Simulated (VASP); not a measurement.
# NbCrC3 (P1) in VASP: single point with PBE

Aim: the single point of NbCrC3 with PBE.

Everything below comes from runs of VASP 6.6.1. Logs are shortened: lines on timing, memory, paths and dates and some standing lists are left out, and cuts for length are marked.

### 1 The cell of the first run

The typed cell holds 10 atoms: a = 3.957 Å, b = 3.425 Å, c = 7.877 Å, α = 94.93°, β = 78.60°, γ = 76.33°.

### 2 Single point, PBE

INCAR reads:

```
SYSTEM = NbCrC3
PREC = Accurate
ENCUT = 520
EDIFF = 1E-6
ISMEAR = 0
SIGMA = 0.2
LREAL = .FALSE.
LASPH = .TRUE.
NELM = 100
ALGO = Normal
ISIF = 2
LWAVE = .FALSE.
LCHARG = .FALSE.
GGA = PE
NBANDS = 48
```

KPOINTS reads:

```
Automatic mesh
0
G
  6 6 4
  0 0 0
```

POSCAR reads:

```
NbCrC3
1.0
    0.4053150620      3.9108125184      0.4460858314
   -0.1904809976      0.4521120975      3.3897949713
    7.8278969697      0.8047989846     -0.3516136161
Nb Cr C
2 2 6
Direct
   -0.1471900571     -0.1253272252     -0.0283662410
   -0.1196004416     -0.0315106022      0.5070927671
    0.5976294428      0.5432443915      0.2731906514
    0.4944546215      0.4646572579      0.7809188892
    0.4250401890      0.5355003230      0.0409062161
    0.4484947027      0.6718421576      0.5345032518
    0.1264887642      0.6536622575      0.1937549430
    0.0137965127      0.3091370631      0.7637682079
    0.8289573839     -0.0042819606      0.2450589870
    0.3319288819     -0.0169236625      0.6891723276
```

Potentials or basis: VASP PAW PBE potentials, release 64 (Nb_sv, Cr_pv, C).

Launch:

```
$ cat potpaw_PBE.64/Nb_sv/POTCAR potpaw_PBE.64/Cr_pv/POTCAR potpaw_PBE.64/C/POTCAR > POTCAR
$ mpirun -np 1 vasp_std > vasp.out
```

OUTCAR:

```text
SYSTEM = NbCrC3
   PREC = Accurate
   ENCUT = 520
   EDIFF = 1E-6
   ISMEAR = 0
   LREAL = .FALSE.
   LASPH = .TRUE.
   NELM = 100
   ISIF = 2
   GGA = PE

 ion  position               nearest neighbor table
   1  0.853  0.875  0.972-   9 2.14   5 2.28   8 2.30   7 2.32   8 2.40   5 2.43   5 2.48   4 2.67
                             4 2.77   3 2.83   4 2.89   3 2.99
   2  0.880  0.968  0.507-   9 2.12   6 2.17   6 2.30  10 2.34   8 2.46  10 2.51   7 2.51   4 2.59
                             3 2.81   3 2.99   3 3.01
   3  0.598  0.543  0.273-   9 1.85   9 1.98   6 2.00   7 2.04   5 2.08   7 2.19   2 2.81   1 2.83
                             2 2.99   1 2.99   2 3.01
   4  0.494  0.465  0.781-   8 1.97  10 1.99   5 2.00  10 2.03   8 2.12   6 2.15   2 2.59   1 2.67
                             1 2.77   1 2.89
   5  0.425  0.536  0.041-   7 1.46   4 2.00   3 2.08   1 2.28   1 2.43   1 2.48
   6  0.448  0.672  0.535-  10 1.47   3 2.00   4 2.15   2 2.17   2 2.30
   7  0.126  0.654  0.194-   9 1.41   5 1.46   3 2.04   3 2.19   1 2.32   2 2.51
   8  0.014  0.309  0.764-  10 1.45   4 1.97   4 2.12   1 2.30   1 2.40   2 2.46
   9  0.829  0.996  0.245-   7 1.41   3 1.85   3 1.98   2 2.12   1 2.14
  10  0.332  0.983  0.689-   8 1.45   6 1.47   4 1.99   4 2.03   2 2.34   2 2.51

  LATTYP: Found a triclinic cell.
 ALAT       =     3.9569846376
 B/A-ratio  =     2.3979126258
 C/A-ratio  =     0.8655866027
 COS(alpha) =     0.0271993198
 COS(beta)  =     0.2363338152
 COS(gamma) =     0.5811841501

  Lattice vectors:

 A1 = (  -0.4053150620,  -3.9108125184,  -0.4460858314)
 A2 = (  -8.2332120317,  -4.7156115030,  -0.0944722153)
 A3 = (   0.1904809976,  -0.4521120975,  -3.3897949713)

Analysis of symmetry for initial positions (statically):
=====================================================================
 Subroutine PRICEL returns:
 Original cell was already a primitive cell.

 Routine SETGRP: Setting up the symmetry group for a
 triclinic supercell.

 Subroutine GETGRP returns: Found  1 space group operations
 (whereof  1 operations were pure point group operations)
 out of a pool of  2 trial point group operations.

The static configuration has the point symmetry C_1 .

Analysis of symmetry for dynamics (positions and initial velocities):
=====================================================================
 Subroutine PRICEL returns:
 Original cell was already a primitive cell.

 Routine SETGRP: Setting up the symmetry group for a
 triclinic supercell.

 Subroutine GETGRP returns: Found  1 space group operations
 (whereof  1 operations were pure point group operations)
 out of a pool of  2 trial point group operations.

The dynamic configuration has the point symmetry C_1 .

 Subroutine INISYM returns: Found  1 space group operations
 (whereof  1 operations are pure point group operations),
 and found     1 'primitive' translations

----------------------------------------------------------------------------------------

                                     Primitive cell

  volume of cell :     100.6941

  direct lattice vectors                    reciprocal lattice vectors
     0.405315062  3.910812518  0.446085831    -0.028671727  0.262855547 -0.036669354
    -0.190480998  0.452112097  3.389794971     0.017221517 -0.036093773  0.300784800
     7.827896970  0.804798985 -0.351613616     0.129651867 -0.014488501  0.009217856

  length of vectors
     3.956984638  3.425112890  7.877011141     0.266945215  0.303431767  0.130784143

  position of ions in fractional coordinates (direct lattice)
     0.852809943  0.874672775  0.971633759
     0.880399558  0.968489398  0.507092767
     0.597629443  0.543244391  0.273190651
     0.494454621  0.464657258  0.780918889
     0.425040189  0.535500323  0.040906216
     0.448494703  0.671842158  0.534503252
     0.126488764  0.653662258  0.193754943
     0.013796513  0.309137063  0.763768208
     0.828957384  0.995718039  0.245058987
     0.331928882  0.983076338  0.689172328

  ion indices of the primitive-cell ions
   primitive index   ion index
                 1           1
                 2           2
                 3           3
                 4           4
                 5           5
                 6           6
                 7           7
                 8           8
                 9           9
                10          10

----------------------------------------------------------------------------------------

 KPOINTS: Automatic mesh

Automatic generation of k-mesh.
 Grid dimensions read from file:
 generate k-points for:    6    6    4

 Generating k-lattice:

  Cartesian coordinates                     Fractional coordinates (reciprocal lattice)
    -0.004778621  0.043809258 -0.006111559     0.166666667  0.000000000 -0.000000000
     0.002870253 -0.006015629  0.050130800     0.000000000  0.166666667 -0.000000000
     0.032412967 -0.003622125  0.002304464    -0.000000000  0.000000000  0.250000000

  Length of vectors
     0.044490869  0.050571961  0.032696036

  Shift w.r.t. Gamma in fractional coordinates (k-lattice)
     0.000000000  0.000000000  0.000000000

 Subroutine IBZKPT returns following result:
 ===========================================

 Found     76 irreducible k-points:

 Following reciprocal coordinates:
            Coordinates               Weight
  0.000000  0.000000  0.000000      1.000000
  0.166667 -0.000000  0.000000      2.000000
  0.333333 -0.000000  0.000000      2.000000
  0.500000 -0.000000 -0.000000      1.000000
 -0.000000  0.166667 -0.000000      2.000000
  0.166667  0.166667 -0.000000      2.000000
[... 16 lines left out ...]
  0.333333  0.000000  0.250000      2.000000
  0.500000 -0.000000  0.250000      2.000000
 [... further k-points ...]
   k-points           NKPTS =     76   k-points in BZ     NKDIM =     76   number of bands    NBANDS=     48
   number of dos      NEDOS =    301   number of ions     NIONS =     10
   total plane-waves  NPLWV =  50400
   dimension x,y,z NGX =    30 NGY =   28 NGZ =   60
   dimension x,y,z NGXF=    60 NGYF=   56 NGZF=  120
   ions per type =               2   2   6
   NGX,Y,Z   is equivalent  to a cutoff of  12.60, 13.59, 12.66 a.u.
   NGXF,Y,Z  is equivalent  to a cutoff of  25.21, 27.18, 25.33 a.u.
 SYSTEM =  NbCrC3
   PREC   = accura    normal or accurate (medium, high low for compatibility)
   ISTART =      0    job   : 0-new  1-cont  2-samecut
   ICHARG =      2    charge: 1-file 2-atom 10-const
   ISPIN  =      1    spin polarized calculation?
   LNONCOLLINEAR =      F non collinear calculations
   LSORBIT =      F    spin-orbit coupling
   LASPH  =      T    aspherical Exc in radial PAW
   ENCUT  =  520.0 eV  38.22 Ry    6.18 a.u.   7.36  6.37 14.65*2*pi/ulx,y,z
   NELM   =    100;   NELMIN=  2; NELMDL= -5     # of ELM steps
   EDIFF  = 0.1E-05   stopping-criterion for ELM
   LREAL  =      F    real-space projection
   EDIFFG = 0.1E-04   stopping-criterion for IOM
   NSW    =      0    number of steps for IOM
   IBRION =     -1    ionic relax: 0-MD 1-quasi-New 2-CG
   NFREE  =      0    steps in history (QN), initial steepest desc. (CG)
   ISIF   =      2    stress and relaxation
   ISYM   =      2    0-nonsym 1-usesym 2-fastsym
   POTIM  = 0.5000    time-step for ionic-motion
   TEBEG  =    0.0;   TEEND  =   0.0 temperature during run
   PSTRESS=    0.0 pullay stress
   NELECT =      74.0000    total number of electrons
   NUPDOWN=      -1.0000    fix difference up-down
   EMIN   =  10.00;   EMAX   =-10.00  energy-range for DOS
   EFERMI =   0.00;   METHOD = LEGACY
   ISMEAR =     0;   SIGMA  =   0.20  broadening in eV -4-tet -1-fermi 0-gaus
   EFERMI_NEDOS =   21; number of points for ismear=-14 and -15
   IALGO  =     38    algorithm
   IMIX   =      4    mixing-type and parameters
     AMIX     =   0.40;   BMIX     =  1.00
     AMIX_MAG =   1.60;   BMIX_MAG =  1.00
  volume/ion in A,a.u.               =      10.07        67.95
  Fermi-wavevector in a.u.,A,eV,Ry     =   1.477353  2.791791 29.695673  2.182570
  Thomas-Fermi vector in A             =   2.591767
   LORBIT       =      0    0 simple, 1 ext, 2 COOP (PROOUT), +10 PAW based schemes
   GGA     = PE    functional components
   LHFCALC =     F    Hartree Fock is set to
   AEXX    =    0.0000 exact exchange contribution
   IVDW    =     0    specifies the selected vdW correction
   LEPSILON=     F    determine dielectric tensor
   LRPA    =     F    only Hartree local field effects (RPA)
 non-spin polarized calculation
 Gauss-broadening in eV      SIGMA  =   0.20
  energy-cutoff  :      520.00
  volume of cell :      100.69
 maximum number of plane-waves:      2730
 NGX is ok and might be reduce to    30
   NGX = 15   NGY = 13   NGZ = 29

 number of electron      74.0000002 magnetization

 Free energy of the ion-electron system (eV)
  ---------------------------------------------------
  ext. energy  EPLUGINS =         0.00000000
  ---------------------------------------------------
  free energy    TOTEN  =       -91.67881027 eV

  energy without entropy =      -91.56595832  energy(sigma->0) =      -91.62238429

 E-fermi :  10.0501     XC(G=0): -12.5252

 val. band max:       10.0470393744   @ k =  -0.1667   0.1667   0.0000
 cond. band min:      10.0521352476   @ k =   0.5000   0.3333  -0.0000
 fundamental gap:      0.0050958732
 Fermi energy:        10.0500612880

 k-point     1 :       0.0000    0.0000    0.0000
  band No.  band energies     occupation
      1     -45.7376      2.00000
      2     -45.5924      2.00000
      3     -33.4160      2.00000
      4     -33.3317      2.00000
      5     -33.2917      2.00000
      6     -33.2383      2.00000
[... 40 lines left out ...]
     47      13.3590      0.00000
     48      13.6466      0.00000
[... 1171 lines left out ...]
     47      13.1374      0.00000
     48      13.6234      0.00000

 [... further k-points ...]

------------------------ aborting loop because EDIFF is reached ----------------------------------------

  FORCE on cell =-STRESS in cart. coord.  units (eV):
  Direction    XX          YY          ZZ          XY          YZ          ZX
  --------------------------------------------------------------------------------------
  -------------------------------------------------------------------------------------
  Total       -0.0140130      0.1231910      0.0313965     -0.0214696     -0.0064727      0.0741486
  in kB       -0.2229658      1.9601347      0.4995610     -0.3416106     -0.1029886      1.1798041
  external PRESSURE =       0.7455766 kB  Pullay stress =       0.0000000 kB

 VOLUME and BASIS-vectors are now :
 -----------------------------------------------------------------------------
  energy-cutoff  :      520.00
  volume of cell :      100.69
      direct lattice vectors                 reciprocal lattice vectors
     0.405315062  3.910812518  0.446085831    -0.028671727  0.262855547 -0.036669354
    -0.190480998  0.452112097  3.389794971     0.017221517 -0.036093773  0.300784800
     7.827896970  0.804798985 -0.351613616     0.129651867 -0.014488501  0.009217856

 POSITION                                       TOTAL-FORCE (eV/Angst)
 -----------------------------------------------------------------------------------
      7.78490      4.51260      3.00375        -0.006545     -0.009366      0.003580
      4.14183      4.28905      3.49741        -0.003571     -0.006877      0.005309
      2.27726      2.80269      2.01202         0.013369     -0.011256     -0.024115
      6.22485      2.77228      1.52108         0.016488      0.013861      0.001700
      0.39048      1.93728      1.99046        -0.028465      0.025321     -0.015748
      4.23784      2.48789      2.28954        -0.037270      0.000916     -0.024620
      1.44345      0.94614      2.20408         0.002490      0.006434     -0.004598
      5.92541      0.80840      0.78551         0.018442     -0.026471      0.025995
      2.06462      3.88930      3.65890         0.020249     -0.010468      0.035672
      5.34205      2.29722      3.23817         0.004813      0.017907     -0.003174
 -----------------------------------------------------------------------------------
    total drift:                               -0.001512     -0.000644     -0.000570

  FREE ENERGIE OF THE ION-ELECTRON SYSTEM (eV)
  ---------------------------------------------------
  free  energy   TOTEN  =       -91.6788102670 eV

  energy  without entropy=      -91.5659583184  energy(sigma->0) =      -91.62238429
```

It took 10 min on 1 thread of Intel Xeon Platinum 8259CL at 2.50GHz (Skylake/Cascade Lake), shared host; peak memory 0.42 GiB.

Results:

```yaml
Free_energy: -91.6788 eV
Pressure: 0.1 GPa
Largest_force: 0.045 eV/Å
Band_gap_on_the_k_mesh: zero (bands 37 and 38 overlap by 0.38 eV)
```

Forces in eV/Å, atoms in the order of the input:
```
Nb  -0.007 -0.009  0.004
Nb  -0.004 -0.007  0.005
Cr   0.013 -0.011 -0.024
Cr   0.016  0.014  0.002
C   -0.028  0.025 -0.016
C   -0.037  0.001 -0.025
C    0.002  0.006 -0.005
C    0.018 -0.026  0.026
C    0.020 -0.010  0.036
C    0.005  0.018 -0.003
```

Levels at points of the mesh, in eV from the Fermi level:
| k point | band 33 | band 34 | band 35 | band 36 | band 37 | band 38 | band 39 | band 40 | band 41 | band 42 |
| --- | --- | --- | --- | --- | --- | --- | --- | --- | --- | --- |
| (0.00, 0.00, 0.00) | -2.10 | -1.54 | -1.08 | -0.49 | -0.16 | 0.38 | 0.58 | 1.11 | 1.48 | 1.80 |
| (0.50, 0.00, 0.00) | -1.77 | -1.48 | -1.35 | -0.96 | -0.60 | -0.23 | 0.45 | 0.81 | 0.87 | 1.05 |
| (0.00, 0.50, 0.00) | -1.97 | -1.50 | -1.23 | -0.83 | -0.01 | 0.21 | 0.68 | 1.10 | 1.61 | 1.95 |
| (0.50, 0.50, 0.00) | -1.60 | -1.29 | -1.18 | -0.52 | -0.23 | 0.15 | 0.87 | 1.08 | 1.27 | 1.67 |
| (0.00, 0.00, 0.50) | -1.92 | -1.33 | -0.78 | -0.65 | -0.22 | 0.19 | 0.74 | 1.19 | 1.24 | 1.93 |
| (0.50, 0.00, 0.50) | -2.15 | -1.58 | -1.10 | -0.88 | -0.45 | 0.03 | 0.21 | 0.64 | 1.14 | 1.20 |
| (0.00, 0.50, 0.50) | -2.17 | -1.78 | -1.01 | -0.51 | -0.03 | 0.35 | 0.55 | 0.80 | 1.84 | 2.01 |
| (0.50, 0.50, 0.50) | -1.35 | -1.17 | -0.95 | -0.67 | -0.57 | -0.10 | 0.82 | 0.93 | 1.29 | 1.50 |

Caveat: the run has no spin polarisation. Spin polarisation is off, so any magnetic state and its effect on volume and gap are missing.
